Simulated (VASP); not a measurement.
# SiO2 (P4_32_12) in VASP: notebook

The runs below take SiO2 through single point, with PBEsol.

Program: VASP 6.6.1. These are calculated values, not measurements. Logs are shortened: lines on timing, memory, paths and dates and some standing lists are left out, and cuts for length are marked.

### Step 1. The cell of the first run

It takes space group P4_32_12 (No. 96, tetragonal). The conventional cell has a = 5.103 Å, b = 5.103 Å, c = 6.943 Å, α = 90.00°, β = 90.00°, γ = 90.00°. Si (site symmetry 2) has 4 O at 1.62 to 1.64 Å within 2.2 Å. Within 2.2 Å of O (site symmetry 1) lie 2 Si at 1.62 to 1.64 Å.

### Step 2. Single point, PBEsol (biaxial strain in the a-b plane: +1.5 %)

File INCAR:

```
PREC = Accurate
ENCUT = 520
EDIFF = 1E-6
ISMEAR = 0
SIGMA = 0.02
LREAL = F
LASPH = T
NELM = 80
ALGO = Normal
ISIF = 2
LWAVE = F
LCHARG = F
GGA = PS
NBANDS = 44
```

File KPOINTS:

```
regular mesh
0
Gamma
  6 6 4
```

File POSCAR:

```
SiO2
1.0
    5.1031981869      0.0000000000      0.0000000000
    0.0000000000      5.1031981869      0.0000000000
    0.0000000000      0.0000000000      6.9426777231
Si O
4 8
Direct
    0.2019639405      0.2019639405      0.0000000000
    0.2980360595      0.7019639405      0.7500000000
    0.7019639405      0.2980360595      0.2500000000
    0.7980360595      0.7980360595      0.5000000000
    0.6018611541      0.7395004254      0.6783646081
    0.3981388459      0.2604995746      0.1783646081
    0.7395004254      0.6018611541      0.3216353919
    0.2395004254      0.8981388459      0.9283646081
    0.2604995746      0.3981388459      0.8216353919
    0.1018611541      0.7604995746      0.5716353919
    0.8981388459      0.2395004254      0.0716353919
    0.7604995746      0.1018611541      0.4283646081
```

Potentials or basis: VASP PAW PBE potentials, release 64 (Si, O).

On the command line:

```
$ cat potpaw_PBE.64/Si/POTCAR potpaw_PBE.64/O/POTCAR > POTCAR
$ mpirun -np 1 vasp_std > vasp.out
```

OUTCAR:

```text
PREC = Accurate
   ENCUT = 520
   EDIFF = 1E-6
   ISMEAR = 0
   LREAL = F
   LASPH = T
   NELM = 80
   ISIF = 2
   GGA = PS

 ion  position               nearest neighbor table
   1  0.202  0.202  0.000-   6 1.62   9 1.62   8 1.64  11 1.64   2 3.12   3 3.12   2 3.12   3 3.12

   2  0.298  0.702  0.750-   8 1.62  10 1.62   9 1.64   5 1.64   1 3.12   4 3.12   1 3.12   4 3.12

   3  0.702  0.298  0.250-  11 1.62  12 1.62   6 1.64   7 1.64   1 3.12   4 3.12   4 3.12   1 3.12

   4  0.798  0.798  0.500-   5 1.62   7 1.62  10 1.64  12 1.64   2 3.12   3 3.12   3 3.12   2 3.12

   5  0.602  0.740  0.678-   4 1.62   2 1.64
   6  0.398  0.260  0.178-   1 1.62   3 1.64
   7  0.740  0.602  0.322-   4 1.62   3 1.64
   8  0.240  0.898  0.928-   2 1.62   1 1.64
   9  0.260  0.398  0.822-   1 1.62   2 1.64
  10  0.102  0.760  0.572-   2 1.62   4 1.64
  11  0.898  0.240  0.072-   3 1.62   1 1.64
  12  0.760  0.102  0.428-   3 1.62   4 1.64

  LATTYP: Found a simple tetragonal cell.
 ALAT       =     5.1031981869
 C/A-ratio  =     1.3604562215

  Lattice vectors:

 A1 = (   5.1031981869,   0.0000000000,   0.0000000000)
 A2 = (   0.0000000000,   5.1031981869,   0.0000000000)
 A3 = (   0.0000000000,   0.0000000000,   6.9426777231)

Analysis of symmetry for initial positions (statically):
=====================================================================
 Subroutine PRICEL returns:
 Original cell was already a primitive cell.

 Routine SETGRP: Setting up the symmetry group for a
 simple tetragonal supercell.

 Subroutine GETGRP returns: Found  8 space group operations
 (whereof  2 operations were pure point group operations)
 out of a pool of 16 trial point group operations.

The static configuration has the point symmetry C_2 .
 The point group associated with its full space group is D_4 .

Analysis of symmetry for dynamics (positions and initial velocities):
=====================================================================
 Subroutine PRICEL returns:
 Original cell was already a primitive cell.

 Routine SETGRP: Setting up the symmetry group for a
 simple tetragonal supercell.

 Subroutine GETGRP returns: Found  8 space group operations
 (whereof  2 operations were pure point group operations)
 out of a pool of 16 trial point group operations.

The dynamic configuration has the point symmetry C_2 .
 The point group associated with its full space group is D_4 .

 Subroutine INISYM returns: Found  8 space group operations
 (whereof  2 operations are pure point group operations),
 and found     1 'primitive' translations

----------------------------------------------------------------------------------------

                                     Primitive cell

  volume of cell :     180.8056

  direct lattice vectors                    reciprocal lattice vectors
     5.103198187  0.000000000  0.000000000     0.195955549  0.000000000  0.000000000
     0.000000000  5.103198187  0.000000000     0.000000000  0.195955549  0.000000000
     0.000000000  0.000000000  6.942677723     0.000000000  0.000000000  0.144036644

  length of vectors
     5.103198187  5.103198187  6.942677723     0.195955549  0.195955549  0.144036644

  position of ions in fractional coordinates (direct lattice)
     0.201963941  0.201963941  0.000000000
     0.298036059  0.701963941  0.750000000
     0.701963941  0.298036059  0.250000000
     0.798036059  0.798036059  0.500000000
     0.601861154  0.739500425  0.678364608
     0.398138846  0.260499575  0.178364608
     0.739500425  0.601861154  0.321635392
     0.239500425  0.898138846  0.928364608
     0.260499575  0.398138846  0.821635392
     0.101861154  0.760499575  0.571635392
     0.898138846  0.239500425  0.071635392
     0.760499575  0.101861154  0.428364608

  ion indices of the primitive-cell ions
   primitive index   ion index
                 1           1
                 2           2
                 3           3
                 4           4
                 5           5
                 6           6
                 7           7
                 8           8
                 9           9
                10          10
                11          11
                12          12

----------------------------------------------------------------------------------------

 KPOINTS: regular mesh

Automatic generation of k-mesh.
 Grid dimensions read from file:
 generate k-points for:    6    6    4

 Generating k-lattice:

  Cartesian coordinates                     Fractional coordinates (reciprocal lattice)
     0.032659258  0.000000000  0.000000000     0.166666667  0.000000000  0.000000000
     0.000000000  0.032659258  0.000000000     0.000000000  0.166666667  0.000000000
     0.000000000  0.000000000  0.036009161     0.000000000  0.000000000  0.250000000

  Length of vectors
     0.032659258  0.032659258  0.036009161

  Shift w.r.t. Gamma in fractional coordinates (k-lattice)
     0.000000000  0.000000000  0.000000000

 Subroutine IBZKPT returns following result:
 ===========================================

 Found     30 irreducible k-points:

 Following reciprocal coordinates:
            Coordinates               Weight
  0.000000  0.000000  0.000000      1.000000
  0.166667  0.000000  0.000000      4.000000
  0.333333  0.000000  0.000000      4.000000
  0.500000  0.000000  0.000000      2.000000
  0.166667  0.166667  0.000000      4.000000
  0.333333  0.166667  0.000000      8.000000
[... 16 lines left out ...]
  0.333333  0.000000  0.500000      4.000000
  0.500000  0.000000  0.500000      2.000000
 [... further k-points ...]
   k-points           NKPTS =     30   k-points in BZ     NKDIM =     30   number of bands    NBANDS=     44
   number of dos      NEDOS =    301   number of ions     NIONS =     12
   total plane-waves  NPLWV =  86400
   dimension x,y,z NGX =    40 NGY =   40 NGZ =   54
   dimension x,y,z NGXF=    80 NGYF=   80 NGZF=  108
   ions per type =               4   8
   NGX,Y,Z   is equivalent  to a cutoff of  13.03, 13.03, 12.93 a.u.
   NGXF,Y,Z  is equivalent  to a cutoff of  26.06, 26.06, 25.86 a.u.
 SYSTEM =  unknown system
   PREC   = accura    normal or accurate (medium, high low for compatibility)
   ISTART =      0    job   : 0-new  1-cont  2-samecut
   ICHARG =      2    charge: 1-file 2-atom 10-const
   ISPIN  =      1    spin polarized calculation?
   LNONCOLLINEAR =      F non collinear calculations
   LSORBIT =      F    spin-orbit coupling
   LASPH  =      T    aspherical Exc in radial PAW
   ENCUT  =  520.0 eV  38.22 Ry    6.18 a.u.   9.49  9.49 12.91*2*pi/ulx,y,z
   NELM   =     80;   NELMIN=  2; NELMDL= -5     # of ELM steps
   EDIFF  = 0.1E-05   stopping-criterion for ELM
   LREAL  =      F    real-space projection
   EDIFFG = 0.1E-04   stopping-criterion for IOM
   NSW    =      0    number of steps for IOM
   IBRION =     -1    ionic relax: 0-MD 1-quasi-New 2-CG
   NFREE  =      0    steps in history (QN), initial steepest desc. (CG)
   ISIF   =      2    stress and relaxation
   ISYM   =      2    0-nonsym 1-usesym 2-fastsym
   POTIM  = 0.5000    time-step for ionic-motion
   TEBEG  =    0.0;   TEEND  =   0.0 temperature during run
   PSTRESS=    0.0 pullay stress
   NELECT =      64.0000    total number of electrons
   NUPDOWN=      -1.0000    fix difference up-down
   EMIN   =  10.00;   EMAX   =-10.00  energy-range for DOS
   EFERMI =   0.00;   METHOD = LEGACY
   ISMEAR =     0;   SIGMA  =   0.02  broadening in eV -4-tet -1-fermi 0-gaus
   EFERMI_NEDOS =   21; number of points for ismear=-14 and -15
   IALGO  =     38    algorithm
   IMIX   =      4    mixing-type and parameters
     AMIX     =   0.40;   BMIX     =  1.00
     AMIX_MAG =   1.60;   BMIX_MAG =  1.00
  volume/ion in A,a.u.               =      15.07       101.68
  Fermi-wavevector in a.u.,A,eV,Ry     =   1.158059  2.188415 18.246797  1.341102
  Thomas-Fermi vector in A             =   2.294665
   LORBIT       =      0    0 simple, 1 ext, 2 COOP (PROOUT), +10 PAW based schemes
   GGA     = PS    functional components
   LHFCALC =     F    Hartree Fock is set to
   AEXX    =    0.0000 exact exchange contribution
   IVDW    =     0    specifies the selected vdW correction
   LEPSILON=     F    determine dielectric tensor
   LRPA    =     F    only Hartree local field effects (RPA)
 non-spin polarized calculation
 Gauss-broadening in eV      SIGMA  =   0.02
  energy-cutoff  :      520.00
  volume of cell :      180.81
 maximum number of plane-waves:      4898
 NGX is ok and might be reduce to    40

 number of electron      64.0000022 magnetization

 Free energy of the ion-electron system (eV)
  ---------------------------------------------------
  ext. energy  EPLUGINS =         0.00000000
  ---------------------------------------------------
  free energy    TOTEN  =       -98.63891072 eV

  energy without entropy =      -98.63891072  energy(sigma->0) =      -98.63891072

 E-fermi :  -0.0982     XC(G=0):  -8.3336

 val. band max:       -0.2570741850   @ k =   0.0000   0.0000   0.0000
 cond. band min:       5.1680470800   @ k =   0.0000   0.0000   0.0000
 fundamental gap:      5.4251212650
 Fermi energy:        -0.0982301680

 k-point     1 :       0.0000    0.0000    0.0000
  band No.  band energies     occupation
      1     -19.5007      2.00000
      2     -18.6160      2.00000
      3     -18.6160      2.00000
      4     -17.4847      2.00000
      5     -17.4717      2.00000
      6     -17.4662      2.00000
[... 36 lines left out ...]
     43      10.6968      0.00000
     44      10.7103      0.00000
[... 1040 lines left out ...]
      4     -18.1148      2.00000
      5     -17.4801      2.00000
      6     -17.4801      2.00000
[... 36 lines left out ...]
     43      10.8160      0.00000
     44      10.8173      0.00000

 [... further k-points ...]

------------------------ aborting loop because EDIFF is reached ----------------------------------------

  FORCE on cell =-STRESS in cart. coord.  units (eV):
  Direction    XX          YY          ZZ          XY          YZ          ZX
  --------------------------------------------------------------------------------------
  -------------------------------------------------------------------------------------
  Total       -4.5034859     -4.5034859     -0.3354019      0.0000000      0.0000000     -0.0000000
  in kB      -39.9068560    -39.9068560     -2.9721057      0.0000000      0.0000000     -0.0000000
  external PRESSURE =     -27.5952725 kB  Pullay stress =       0.0000000 kB

 VOLUME and BASIS-vectors are now :
 -----------------------------------------------------------------------------
  energy-cutoff  :      520.00
  volume of cell :      180.81
      direct lattice vectors                 reciprocal lattice vectors
     5.103198187  0.000000000  0.000000000     0.195955549  0.000000000  0.000000000
     0.000000000  5.103198187  0.000000000     0.000000000  0.195955549  0.000000000
     0.000000000  0.000000000  6.942677723     0.000000000  0.000000000  0.144036644

 POSITION                                       TOTAL-FORCE (eV/Angst)
 -----------------------------------------------------------------------------------
      1.03066      1.03066      0.00000        -0.320830     -0.320830     -0.000000
      1.52094      3.58226      5.20701         0.320830     -0.320830     -0.000000
      3.58226      1.52094      1.73567        -0.320830      0.320830     -0.000000
      4.07254      4.07254      3.47134         0.320830      0.320830     -0.000000
      3.07142      3.77382      4.70967        -0.488177     -0.056729      0.181388
      2.03178      1.32938      1.23833         0.488177      0.056729      0.181388
      3.77382      3.07142      2.23301        -0.056729     -0.488177     -0.181388
      1.22222      4.58338      6.44534        -0.056729      0.488177      0.181388
      1.32938      2.03178      5.70435         0.056729      0.488177     -0.181388
      0.51982      3.88098      3.96868        -0.488177      0.056729     -0.181388
      4.58338      1.22222      0.49734         0.488177     -0.056729     -0.181388
      3.88098      0.51982      2.97400         0.056729     -0.488177      0.181388
 -----------------------------------------------------------------------------------
    total drift:                               -0.000000      0.000000     -0.000000

  FREE ENERGIE OF THE ION-ELECTRON SYSTEM (eV)
  ---------------------------------------------------
  free  energy   TOTEN  =       -98.6389107176 eV

  energy  without entropy=      -98.6389107176  energy(sigma->0) =      -98.63891072
```

Run time: 3.8 min. Hardware: 1 thread of Intel Xeon Platinum 8259CL at 2.50GHz (Skylake/Cascade Lake), shared host; peak memory 0.36 GiB.

Results:

| Item | Value |
| --- | --- |
| Free energy | -98.6389 eV |
| Pressure | -2.8 GPa |
| Largest force | 0.524 eV/Å |
| Band gap on the k mesh | 5.43 eV |

Forces in eV/Å, atoms in the order of the input:
```
Si  -0.321 -0.321  0.000
Si   0.321 -0.321  0.000
Si  -0.321  0.321  0.000
Si   0.321  0.321  0.000
O   -0.488 -0.057  0.181
O    0.488  0.057  0.181
O   -0.057 -0.488 -0.181
O   -0.057  0.488  0.181
O    0.057  0.488 -0.181
O   -0.488  0.057 -0.181
O    0.488 -0.057 -0.181
O    0.057 -0.488  0.181
```

Levels at points of the mesh, in eV from the valence-band top:
```
           k point  band 28  band 29  band 30  band 31  band 32  band 33  band 34  band 35  band 36  band 37
(0.00, 0.00, 0.00)    -1.26    -0.71    -0.29    -0.29     0.00     5.43     8.51     8.51     8.85     8.85
(0.50, 0.00, 0.00)    -1.00    -0.62    -0.62    -0.50    -0.50     7.39     7.39     8.93     8.93     9.38
(0.50, 0.50, 0.00)    -1.32    -0.58    -0.58    -0.54    -0.54     8.40     8.40     8.46     8.46     9.43
(0.00, 0.00, 0.50)    -0.81    -0.52    -0.52    -0.42    -0.42     6.64     6.64     9.12     9.12     9.26
(0.50, 0.00, 0.50)    -1.02    -0.91    -0.91    -0.17    -0.17     7.59     7.59     8.72     8.72     9.07
(0.50, 0.50, 0.50)    -1.34    -0.61    -0.61    -0.61    -0.61     8.87     8.87     8.87     8.87     9.52
```

Caveat: the cell differs from its parent crystal (biaxial strain in the a-b plane: +1.5 %); the PAW data sets were made with another functional, which shifts forces and pressure a little. A k mesh can miss the band edges.

### Step 3. Single point, PBEsol (biaxial strain in the a-b plane: +1.5 %, then relaxed in part)

File INCAR:

```
SYSTEM = SiO2
PREC     = Accurate       ! precision mode
ENCUT    = 520            ! plane-wave cutoff, eV
EDIFF    = 1E-6           ! SCF threshold, eV
ISMEAR   = 0              ! smearing method
SIGMA    = 0.02           ! smearing width, eV
LREAL    = .FALSE.        ! projectors in reciprocal space
LASPH    = .TRUE.         ! aspherical terms in the spheres
NELM     = 80             ! most SCF steps
ALGO     = Normal         ! electronic algorithm
ISIF     = 2              ! what is computed and relaxed
LWAVE    = .FALSE.        ! write WAVECAR
LCHARG   = .FALSE.        ! write CHGCAR
GGA      = PS             ! functional
NBANDS   = 44             ! bands
```

File KPOINTS:

```
Automatic mesh
0
G
  6 6 4
  0 0 0
```

File POSCAR:

```
SiO2
1.0
    5.1031981869      0.0000000000      0.0000000000
    0.0000000000      5.1031981869      0.0000000000
    0.0000000000      0.0000000000      7.0526286653
Si O
4 8
Direct
    0.2084900350      0.2084900350      0.0000000000
    0.2915099650      0.7084900350      0.7500000000
    0.7084900350      0.2915099650      0.2500000000
    0.7915099650      0.7915099650      0.5000000000
    0.5880820227      0.7419582626      0.6722882753
    0.4119179773      0.2580417374      0.1722882753
    0.7419582626      0.5880820227      0.3277117247
    0.2419582626      0.9119179773      0.9222882753
    0.2580417374      0.4119179773      0.8277117247
    0.0880820227      0.7580417374      0.5777117247
    0.9119179773      0.2419582626      0.0777117247
    0.7580417374      0.0880820227      0.4222882753
```

Potentials or basis: VASP PAW PBE potentials, release 64 (Si, O).

On the command line:

```
$ cat potpaw_PBE.64/Si/POTCAR potpaw_PBE.64/O/POTCAR > POTCAR
$ mpirun -np 1 vasp_std > vasp.out
```

Run time: 3.1 min. Hardware: 1 thread of Intel Xeon Platinum 8259CL at 2.50GHz (Skylake/Cascade Lake), shared host; peak memory 0.37 GiB.

Results (log left out):

```yaml
Free_energy: -98.6949 eV
Pressure: 0.0 GPa
Largest_force: 0.024 eV/Å
Band_gap_on_the_k_mesh: 5.52 eV
```

Forces in eV/Å, atoms in the order of the input:
```
Si  -0.017 -0.017  0.000
Si   0.017 -0.017  0.000
Si  -0.017  0.017  0.000
Si   0.017  0.017  0.000
O    0.011 -0.002  0.011
O   -0.011  0.002  0.011
O   -0.002  0.011 -0.011
O   -0.002 -0.011  0.011
O    0.002 -0.011 -0.011
O    0.011  0.002 -0.011
O   -0.011 -0.002 -0.011
O    0.002  0.011  0.011
```

Stress tensor (GPa, compression positive):
```
-0.24  0.00  0.00
 0.00 -0.24  0.00
 0.00  0.00  0.45
```

Levels at points of the mesh, in eV from the valence-band top:
```
           k point  band 28  band 29  band 30  band 31  band 32  band 33  band 34  band 35  band 36  band 37
(0.00, 0.00, 0.00)    -1.15    -0.71    -0.24    -0.24     0.00     5.52     8.61     8.61     8.82     8.82
(0.50, 0.00, 0.00)    -1.05    -0.66    -0.66    -0.46    -0.46     7.47     7.47     9.05     9.05     9.34
(0.50, 0.50, 0.00)    -1.37    -0.61    -0.61    -0.57    -0.57     8.48     8.48     8.57     8.57     9.68
(0.00, 0.00, 0.50)    -0.74    -0.51    -0.51    -0.42    -0.42     6.71     6.71     9.20     9.20     9.28
(0.50, 0.00, 0.50)    -1.02    -0.94    -0.94    -0.15    -0.15     7.71     7.71     8.68     8.68     8.98
(0.50, 0.50, 0.50)    -1.38    -0.67    -0.67    -0.67    -0.67     9.01     9.01     9.01     9.01     9.50
```

Caveat: the cell differs from its parent crystal (biaxial strain in the a-b plane: +1.5 %, then relaxed in part); the PAW data sets were made with another functional, which shifts forces and pressure a little. A k mesh can miss the band edges.

### Step 4. Single point, PBEsol

This run uses another cell than the first one, of 15.31 Å³/atom.

File INCAR:

```
PREC = Accurate
ENCUT = 520
EDIFF = 1E-6
ISMEAR = 0
SIGMA = 0.02
LREAL = F
LASPH = T
NELM = 60
ALGO = Normal
ISIF = 2
LWAVE = F
LCHARG = T
GGA = PS
LELF = T
LVHAR = T
NBANDS = 44
```

File KPOINTS:

```
Automatic mesh
0
Gamma
  6 6 4
```

POSCAR is that of step 3.

On the command line:

```
$ cat potpaw_PBE.64/Si/POTCAR potpaw_PBE.64/O/POTCAR > POTCAR
$ mpirun -np 1 vasp_std > vasp.out
```

It took 3.3 min on 1 thread of Intel Xeon Platinum 8259CL at 2.50GHz (Skylake/Cascade Lake), shared host; peak memory 0.38 GiB.

It converged, with:

```
Free energy            : -98.6949 eV
Pressure               : 0.0 GPa
Largest force          : 0.024 eV/Å
Band gap on the k mesh : 5.52 eV
```

Forces in eV/Å, atoms in the order of the input:
```
Si  -0.017 -0.017  0.000
Si   0.017 -0.017  0.000
Si  -0.017  0.017  0.000
Si   0.017  0.017  0.000
O    0.011 -0.002  0.011
O   -0.011  0.002  0.011
O   -0.002  0.011 -0.011
O   -0.002 -0.011  0.011
O    0.002 -0.011 -0.011
O    0.011  0.002 -0.011
O   -0.011 -0.002 -0.011
O    0.002  0.011  0.011
```

Stress tensor (GPa, compression positive):
```
-0.24  0.00  0.00
 0.00 -0.24  0.00
 0.00  0.00  0.45
```

Levels at points of the mesh, in eV from the valence-band top:
```
           k point  band 28  band 29  band 30  band 31  band 32  band 33  band 34  band 35  band 36  band 37
(0.00, 0.00, 0.00)    -1.15    -0.71    -0.24    -0.24     0.00     5.52     8.61     8.61     8.82     8.82
(0.50, 0.00, 0.00)    -1.05    -0.66    -0.66    -0.46    -0.46     7.47     7.47     9.05     9.05     9.34
(0.50, 0.50, 0.00)    -1.37    -0.61    -0.61    -0.57    -0.57     8.48     8.48     8.57     8.57     9.68
(0.00, 0.00, 0.50)    -0.74    -0.51    -0.51    -0.42    -0.42     6.71     6.71     9.20     9.20     9.28
(0.50, 0.00, 0.50)    -1.02    -0.94    -0.94    -0.15    -0.15     7.71     7.71     8.68     8.68     8.98
(0.50, 0.50, 0.50)    -1.38    -0.67    -0.67    -0.67    -0.67     9.01     9.01     9.01     9.01     9.50
```

Caveat: the PAW data sets were made with another functional, which shifts forces and pressure a little. A k mesh can miss the band edges.
